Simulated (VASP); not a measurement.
# NaH (Fm-3m) in VASP: notebook

The runs below take NaH through elastic constants, with PBEsol.

All numbers are computed with VASP 6.6.1; they aren't measurements. Logs are shortened: lines on timing, memory, paths and dates and some standing lists are left out, and cuts for length are marked.

### Step 1. The cell of the first run

The structure is cubic, space group Fm-3m (No. 225). Conventional cell: a = 4.287 Å, b = 4.287 Å, c = 4.287 Å, α = 90.00°, β = 90.00°, γ = 90.00°. Na (site symmetry m-3m) has 6 H at 2.14 Å within 2.8 Å. Within 2.8 Å of H (site symmetry m-3m) lie 6 Na at 2.14 Å.

### Step 2. Elastic constants, PBEsol

INCAR

```
SYSTEM = NaH
  PREC = Accurate
  ENCUT = 600
  EDIFF = 1E-8
  ISMEAR = 0
  SIGMA = 0.01
  LREAL = .False.
  LASPH = .True.
  NELM = 80
  ALGO = Normal
  ISIF = 3
  LWAVE = .False.
  LCHARG = .False.
  GGA = PS
  IBRION = 6
  NFREE = 2
  POTIM = 0.015
  NSW = 1
```

KPOINTS

```
regular mesh
0
Gamma
  8 8 8
  0 0 0
```

POSCAR

```
NaH
1.0
    0.0000000000      2.1435066665      2.1435066665
    2.1435066665      0.0000000000      2.1435066665
    2.1435066665      2.1435066665      0.0000000000
Na H
1 1
Direct
    0.0000000000      0.0000000000      0.0000000000
    0.5000000000      0.5000000000      0.5000000000
```

Potentials or basis: VASP PAW PBE potentials, release 64 (Na_pv, H).

Run with:

```sh
$ cat potpaw_PBE.64/Na_pv/POTCAR potpaw_PBE.64/H/POTCAR > POTCAR
$ mpirun -np 1 vasp_std > vasp.out
```

OUTCAR:

```text
SYSTEM = NaH
   PREC = Accurate
   ENCUT = 600
   EDIFF = 1E-8
   ISMEAR = 0
   LREAL = .False.
   LASPH = .True.
   NELM = 80
   ISIF = 3
   GGA = PS
   IBRION = 6
   NFREE = 2
   POTIM = 0.015
   NSW = 1

 ion  position               nearest neighbor table
   1  0.000  0.000  0.000-
   2  0.500  0.500  0.500-

  LATTYP: Found a face centered cubic cell.
 ALAT       =     4.2870133330

  Lattice vectors:

 A1 = (   0.0000000000,   2.1435066665,   2.1435066665)
 A2 = (   2.1435066665,   0.0000000000,   2.1435066665)
 A3 = (   2.1435066665,   2.1435066665,   0.0000000000)

Analysis of symmetry for initial positions (statically):
=====================================================================
 Subroutine PRICEL returns:
 Original cell was already a primitive cell.

 Routine SETGRP: Setting up the symmetry group for a
 face centered cubic supercell.

 Subroutine GETGRP returns: Found 48 space group operations
 (whereof 48 operations were pure point group operations)
 out of a pool of 48 trial point group operations.

The static configuration has the point symmetry O_h .

Analysis of symmetry for dynamics (positions and initial velocities):
=====================================================================
 Subroutine PRICEL returns:
 Original cell was already a primitive cell.

 Routine SETGRP: Setting up the symmetry group for a
 face centered cubic supercell.

 Subroutine GETGRP returns: Found 48 space group operations
 (whereof 48 operations were pure point group operations)
 out of a pool of 48 trial point group operations.

The dynamic configuration has the point symmetry O_h .

 Subroutine INISYM returns: Found 48 space group operations
 (whereof 48 operations are pure point group operations),
 and found     1 'primitive' translations

----------------------------------------------------------------------------------------

                                     Primitive cell

  volume of cell :      19.6972

  direct lattice vectors                    reciprocal lattice vectors
     0.000000000  2.143506666  2.143506666    -0.233262629  0.233262629  0.233262629
     2.143506666  0.000000000  2.143506666     0.233262629 -0.233262629  0.233262629
     2.143506666  2.143506666  0.000000000     0.233262629  0.233262629 -0.233262629

  length of vectors
     3.031376199  3.031376199  3.031376199     0.404022725  0.404022725  0.404022725

  position of ions in fractional coordinates (direct lattice)
     0.000000000  0.000000000  0.000000000
     0.500000000  0.500000000  0.500000000

  ion indices of the primitive-cell ions
   primitive index   ion index
                 1           1
                 2           2

----------------------------------------------------------------------------------------

 KPOINTS: regular mesh

Automatic generation of k-mesh.
 Grid dimensions read from file:
 generate k-points for:    8    8    8

 Generating k-lattice:

  Cartesian coordinates                     Fractional coordinates (reciprocal lattice)
    -0.029157829  0.029157829  0.029157829     0.125000000  0.000000000  0.000000000
     0.029157829 -0.029157829  0.029157829     0.000000000  0.125000000  0.000000000
     0.029157829  0.029157829 -0.029157829     0.000000000  0.000000000  0.125000000

  Length of vectors
     0.050502841  0.050502841  0.050502841

  Shift w.r.t. Gamma in fractional coordinates (k-lattice)
     0.000000000  0.000000000  0.000000000

 Subroutine IBZKPT returns following result:
 ===========================================

 Found     29 irreducible k-points:

 Following reciprocal coordinates:
            Coordinates               Weight
  0.000000  0.000000  0.000000      1.000000
  0.125000  0.000000  0.000000      8.000000
  0.250000  0.000000  0.000000      8.000000
  0.375000  0.000000  0.000000      8.000000
  0.500000  0.000000  0.000000      4.000000
  0.125000  0.125000  0.000000      6.000000
[... 45 lines left out ...]
   POTIM  = 0.0150    time-step for ionic-motion
   TEBEG  =    0.0;   TEEND  =   0.0 temperature during run
   PSTRESS=    0.0 pullay stress
   NELECT =       8.0000    total number of electrons
   NUPDOWN=      -1.0000    fix difference up-down
   EMIN   =  10.00;   EMAX   =-10.00  energy-range for DOS
   EFERMI =   0.00;   METHOD = LEGACY
   ISMEAR =     0;   SIGMA  =   0.01  broadening in eV -4-tet -1-fermi 0-gaus
   EFERMI_NEDOS =   21; number of points for ismear=-14 and -15
   IALGO  =     38    algorithm
   IMIX   =      4    mixing-type and parameters
     AMIX     =   0.40;   BMIX     =  1.00
     AMIX_MAG =   1.60;   BMIX_MAG =  1.00
  volume/ion in A,a.u.               =       9.85        66.46
  Fermi-wavevector in a.u.,A,eV,Ry     =   1.212374  2.291055 19.998537  1.469851
  Thomas-Fermi vector in A             =   2.347860
   LORBIT       =      0    0 simple, 1 ext, 2 COOP (PROOUT), +10 PAW based schemes
   GGA     = PS    functional components
   LHFCALC =     F    Hartree Fock is set to
   AEXX    =    0.0000 exact exchange contribution
   IVDW    =     0    specifies the selected vdW correction
   LEPSILON=     F    determine dielectric tensor
   LRPA    =     F    only Hartree local field effects (RPA)
 finite differences with symmetry
 non-spin polarized calculation
 Gauss-broadening in eV      SIGMA  =   0.01
  energy-cutoff  :      600.00
  volume of cell :       19.70
 maximum number of plane-waves:       684
   NGX = 13   NGY = 13   NGZ = 13

--------------------------------------- Ionic step        1  -------------------------------------------

 number of electron       7.9999997 magnetization

 Free energy of the ion-electron system (eV)
  ---------------------------------------------------
  ext. energy  EPLUGINS =         0.00000000
  ---------------------------------------------------
  free energy    TOTEN  =        -4.80095651 eV

  energy without entropy =       -4.80095651  energy(sigma->0) =       -4.80095651

------------------------ aborting loop because EDIFF is reached ----------------------------------------

  FORCE on cell =-STRESS in cart. coord.  units (eV):
  Direction    XX          YY          ZZ          XY          YZ          ZX
  --------------------------------------------------------------------------------------
  -------------------------------------------------------------------------------------
  Total        1.8633705      1.8633705      1.8633705     -0.0000000      0.0000000     -0.0000000
  in kB      151.5672182    151.5672182    151.5672182     -0.0000000      0.0000000     -0.0000000
  external PRESSURE =     151.5672182 kB  Pullay stress =       0.0000000 kB
[... 89 lines left out ...]
  FREE ENERGIE OF THE ION-ELECTRON SYSTEM (eV)
  ---------------------------------------------------
  free  energy   TOTEN  =        -4.7708159911 eV

  energy  without entropy=       -4.7708159911  energy(sigma->0) =       -4.77081599

[... ionic steps 4 to 14 ...]

--------------------------------------- Ionic step       15  -------------------------------------------

 number of electron       7.9999998 magnetization

------------------------ aborting loop because EDIFF is reached ----------------------------------------
[... 67 lines left out ...]
--------------------------------------- Ionic step       17  -------------------------------------------

 number of electron       7.9999997 magnetization

 Free energy of the ion-electron system (eV)
  ---------------------------------------------------
  ext. energy  EPLUGINS =         0.00000000
  ---------------------------------------------------
  free energy    TOTEN  =        -4.80064784 eV

  energy without entropy =       -4.80064784  energy(sigma->0) =       -4.80064784

 E-fermi :   0.4788     XC(G=0):  -9.2160

 val. band max:        0.3257490116   @ k =   0.5000   0.2500  -0.2500
 cond. band min:       4.4970385800   @ k =   0.5000   0.0000   0.0000
 fundamental gap:      4.1712895684
 Fermi energy:         0.4788128850

 k-point     1 :       0.0000    0.0000    0.0000
  band No.  band energies     occupation
      1     -21.1815      2.00000
      2     -21.1815      2.00000
      3     -21.1815      2.00000
      4      -4.5168      2.00000
      5      14.3536      0.00000
      6      18.5729      0.00000
      7      18.5729      0.00000
      8      18.5741      0.00000
[... 243 lines left out ...]
 k-point    24 :      -0.3750    0.2500    0.1250
  band No.  band energies     occupation
      1     -21.4422      2.00000
      2     -21.2901      2.00000
      3     -21.2386      2.00000
      4      -0.2612      2.00000
      5       5.4812      0.00000
      6       9.4543      0.00000
      7      13.7523      0.00000
      8      18.9473      0.00000

 [... further k-points ...]
[... 5 lines left out ...]
  --------------------------------------------------------------------------------------
  -------------------------------------------------------------------------------------
  Total        1.8659917      1.8629559      1.8629559      0.0000000      0.0000000      0.0000000
  in kB      151.7804275    151.5334948    151.5334948      0.0000000      0.0000000      0.0000000
  external PRESSURE =     151.6158057 kB  Pullay stress =       0.0000000 kB
[... 17 lines left out ...]
  FREE ENERGIE OF THE ION-ELECTRON SYSTEM (eV)
  ---------------------------------------------------
  free  energy   TOTEN  =        -4.8006478404 eV

  energy  without entropy=       -4.8006478404  energy(sigma->0) =       -4.80064784

 INTERNAL STRAIN TENSORS FROM STRAINED CELLS
 ============================================

 INTERNAL STRAIN TENSOR FOR ION    1 for displacements in x,y,z  (eV/Angst):
          X           Y           Z          XY          YZ          ZX
  --------------------------------------------------------------------------------
  x    -0.00000     0.00000    -0.00000     0.00000     0.00000     0.00000
  y    -0.00000    -0.00000     0.00000    -0.00000    -0.00000     0.00000
  z    -0.00000     0.00000     0.00000     0.00000     0.00000     0.00000

 INTERNAL STRAIN TENSORS FROM DISPLACED ATOMS
 ============================================

 INTERNAL STRAIN TENSOR FOR ION    1 for displacements in x,y,z  (eV/Angst):
          X           Y           Z          XY          YZ          ZX
  --------------------------------------------------------------------------------
  x     0.00000     0.00000     0.00000     0.00000     0.00000     0.00000
  y     0.00000     0.00000     0.00000     0.00000     0.00000     0.00000
  z     0.00000     0.00000     0.00000     0.00000     0.00000     0.00000

 INTERNAL STRAIN TENSOR FOR ION    2 for displacements in x,y,z  (eV/Angst):
          X           Y           Z          XY          YZ          ZX
  --------------------------------------------------------------------------------
  x     0.00000     0.00000     0.00000     0.00000     0.00000     0.00000
  y     0.00000     0.00000     0.00000     0.00000     0.00000     0.00000
  z     0.00000     0.00000     0.00000     0.00000     0.00000     0.00000

 Eigenvectors and eigenvalues of the dynamical matrix
 ----------------------------------------------------

   1 f  =   26.449444 THz   166.186761 2PiTHz  882.258501 cm-1   109.386064 meV
             X         Y         Z           dx          dy          dz
      0.000000  0.000000  0.000000    -0.185522   -0.084513    0.000000
      2.143507  2.143507  2.143507     0.890913    0.405848    0.000000
[... 21 lines left out ...]
   6 f/i=    0.008157 THz     0.051253 2PiTHz    0.272094 cm-1     0.033735 meV
             X         Y         Z           dx          dy          dz
      0.000000  0.000000  0.000000    -0.039489    0.438885   -0.874219
      2.143507  2.143507  2.143507    -0.008223    0.091393   -0.182046

--------------------------------------------------------------------------------------------------------

 ELASTIC MODULI CONTR FROM IONIC RELAXATION (kBar)
 Direction    XX          YY          ZZ          XY          YZ          ZX
 --------------------------------------------------------------------------------
 XX           0.0000      0.0000      0.0000      0.0000      0.0000      0.0000
 YY           0.0000      0.0000      0.0000      0.0000      0.0000      0.0000
 ZZ           0.0000      0.0000      0.0000      0.0000      0.0000      0.0000
 XY           0.0000      0.0000      0.0000      0.0000      0.0000      0.0000
 YZ           0.0000      0.0000      0.0000      0.0000      0.0000      0.0000
 ZX           0.0000      0.0000      0.0000      0.0000      0.0000      0.0000
 --------------------------------------------------------------------------------

 TOTAL ELASTIC MODULI (kBar)
 Direction    XX          YY          ZZ          XY          YZ          ZX
 --------------------------------------------------------------------------------
 XX        1375.2479    190.8404    190.8404     -0.0000     -0.0000      0.0000
 YY         190.8404   1375.2479    190.8404     -0.0000      0.0000     -0.0000
 ZZ         190.8404    190.8404   1375.2479     -0.0000     -0.0000     -0.0000
 XY          -0.0000     -0.0000     -0.0000    263.6828      0.0000     -0.0000
 YZ          -0.0000      0.0000     -0.0000      0.0000    263.6828     -0.0000
 ZX           0.0000     -0.0000     -0.0000     -0.0000     -0.0000    263.6828
 --------------------------------------------------------------------------------
```

Run time: 46 s. Hardware: 1 thread of Intel Xeon 6975P-C (Granite Rapids), shared host; peak memory 0.19 GiB.

What came out:

```yaml
Elastic_constants_C11_C12_C44: 153, 34, 26 GPa
Voigt_bulk_modulus: 74 GPa
Highest_phonon_frequency_at_Γ_LO-TO_splitting_left_out: 882 cm⁻¹
```

Phonon frequencies in cm⁻¹ (negative: imaginary):
| q point | frequencies |
| --- | --- |
| (0.000, 0.000, 0.000) | 0 0 0 882 882 882 |

Elastic tensor in Voigt notation (GPa, in the Cartesian axes of the cell as first typed):
```
153  34  34   0   0   0
 34 153  34   0   0   0
 34  34 153   0   0   0
  0   0   0  26   0   0
  0   0   0   0  26   0
  0   0   0   0   0  26
```

Clamped-ion elastic tensor (GPa):
```
153  34  34   0   0   0
 34 153  34   0   0   0
 34  34 153   0   0   0
  0   0   0  26   0   0
  0   0   0   0  26   0
  0   0   0   0   0  26
```

Pressure term: the cell is under a pressure of 15.2 GPa, the mean of the first three numbers on OUTCAR's first "in kB" line. VASP's IBRION = 6 tables leave the pressure out of the nine constants of the upper-left block (C11, C12, …, C33). This is a convention, and it matters only for a stressed cell: the moduli and the test of stability need the slopes of stress against strain, which include it. So 15.2 GPa was added to those nine, and the others, such as C44, are unchanged. That makes C11 153 GPa in place of 138, and the Voigt bulk modulus 74 GPa in place of 59. The table in the OUTCAR excerpt is as VASP printed it.

Caveat: the cell is under stress, which shifts elastic constants; the PAW data sets were made with another functional, which shifts forces and pressure a little.

### Step 3. Elastic constants, PBEsol

This run uses another cell than the first one, of 10.63 Å³/atom, 1.080 times its volume.

INCAR

```
ALGO = Normal
EDIFF = 1E-8
ENCUT = 600
GGA = PS
IBRION = 6
ISIF = 3
ISMEAR = 0
LASPH = True
LCHARG = True
LREAL = False
LWAVE = False
NELM = 80
NFREE = 2
NSW = 1
POTIM = 0.015
PREC = Accurate
SIGMA = 0.01
```

KPOINTS

```
k-points
0
Gamma
  8 8 8
```

POSCAR

```
NaH
1.0
    0.0000000000      2.1989746742      2.1989746742
    2.1989746742      0.0000000000      2.1989746742
    2.1989746742      2.1989746742      0.0000000000
Na H
1 1
Direct
    0.0000000000      0.0000000000      0.0000000000
    0.5000000000      0.5000000000      0.5000000000
```

Potentials or basis: VASP PAW PBE potentials, release 64 (Na_pv, H).

Run with:

```sh
$ cat potpaw_PBE.64/Na_pv/POTCAR potpaw_PBE.64/H/POTCAR > POTCAR
$ mpirun -np 1 vasp_std > vasp.out
```

Wall time 90 s (1 thread of Intel Xeon 6975P-C (Granite Rapids), shared host); peak memory 0.2 GiB.

Results (log left out):

| Quantity | Value |
| --- | --- |
| Elastic constants C11, C12, C44 | 120, 27, 26 GPa |
| Voigt bulk modulus | 58 GPa |
| Highest phonon frequency at Γ, LO-TO splitting left out | 795 cm⁻¹ |

Phonon frequencies in cm⁻¹ (negative: imaginary):
| q point | frequencies |
| --- | --- |
| (0.000, 0.000, 0.000) | 0 0 0 795 795 795 |

Elastic tensor in Voigt notation (GPa, in the Cartesian axes of the cell as first typed):
```
120  27  27   0   0   0
 27 120  27   0   0   0
 27  27 120   0   0   0
  0   0   0  26   0   0
  0   0   0   0  26   0
  0   0   0   0   0  26
```

Clamped-ion elastic tensor (GPa):
```
120  27  27   0   0   0
 27 120  27   0   0   0
 27  27 120   0   0   0
  0   0   0  26   0   0
  0   0   0   0  26   0
  0   0   0   0   0  26
```

Pressure term: here the cell is under a pressure of 10.1 GPa, so 10.1 GPa was added to the nine constants of the upper-left block (C11, C12, …, C33). That makes C11 120 GPa in place of 110, and the Voigt bulk modulus 58 GPa in place of 48.

Caveat: the cell is under stress, which shifts elastic constants; the PAW data sets were made with another functional, which shifts forces and pressure a little.

### Step 4. Elastic constants, PBEsol

This run uses another cell than the first one, of 11.26 Å³/atom, 1.143 times its volume.

INCAR

```
SYSTEM = NaH
ALGO = Normal
EDIFF = 1E-8
ENCUT = 600
GGA = PS
IBRION = 6
ISIF = 3
ISMEAR = 0
LASPH = .True.
LCHARG = .True.
LREAL = .False.
LWAVE = .False.
NBANDS = 11
NELM = 100
NFREE = 2
NSW = 1
POTIM = 0.015
PREC = Accurate
SIGMA = 0.01
```

KPOINTS

```
k-points
0
Gamma
  8 8 8
  0 0 0
```

POSCAR

```
NaH
1.0
    0.0000000000      2.2410442546      2.2410442546
    2.2410442546      0.0000000000      2.2410442546
    2.2410442546      2.2410442546      0.0000000000
Na H
1 1
Direct
    0.0000000000      0.0000000000      0.0000000000
    0.5000000000      0.5000000000      0.5000000000
```

Run with:

```sh
$ cat potpaw_PBE.64/Na_pv/POTCAR potpaw_PBE.64/H/POTCAR > POTCAR
$ mpirun -np 1 vasp_std > vasp.out
```

It took 2 min on 1 thread of Intel Xeon 6975P-C (Granite Rapids), shared host; peak memory 0.22 GiB.

It converged, with:

| Item | Value |
| --- | --- |
| Elastic constants C11, C12, C44 | 100, 23, 25 GPa |
| Voigt bulk modulus | 48 GPa |
| Highest phonon frequency at Γ, LO-TO splitting left out | 732 cm⁻¹ |

Phonon frequencies in cm⁻¹ (negative: imaginary):
| q point | frequencies |
| --- | --- |
| (0.000, 0.000, 0.000) | 0 0 0 732 732 732 |

Elastic tensor in Voigt notation (GPa, in the Cartesian axes of the cell as first typed):
```
100  23  23   0   0   0
 23 100  23   0   0   0
 23  23 100   0   0   0
  0   0   0  25   0   0
  0   0   0   0  25   0
  0   0   0   0   0  25
```

Clamped-ion elastic tensor (GPa):
```
100  23  23   0   0   0
 23 100  23   0   0   0
 23  23 100   0   0   0
  0   0   0  25   0   0
  0   0   0   0  25   0
  0   0   0   0   0  25
```

Pressure term: here the cell is under a pressure of 7.1 GPa, so 7.1 GPa was added to the nine constants of the upper-left block (C11, C12, …, C33). That makes C11 100 GPa in place of 92, and the Voigt bulk modulus 48 GPa in place of 41.

Caveat: the cell is under stress, which shifts elastic constants; the PAW data sets were made with another functional, which shifts forces and pressure a little.

[end of part 1 of 2]
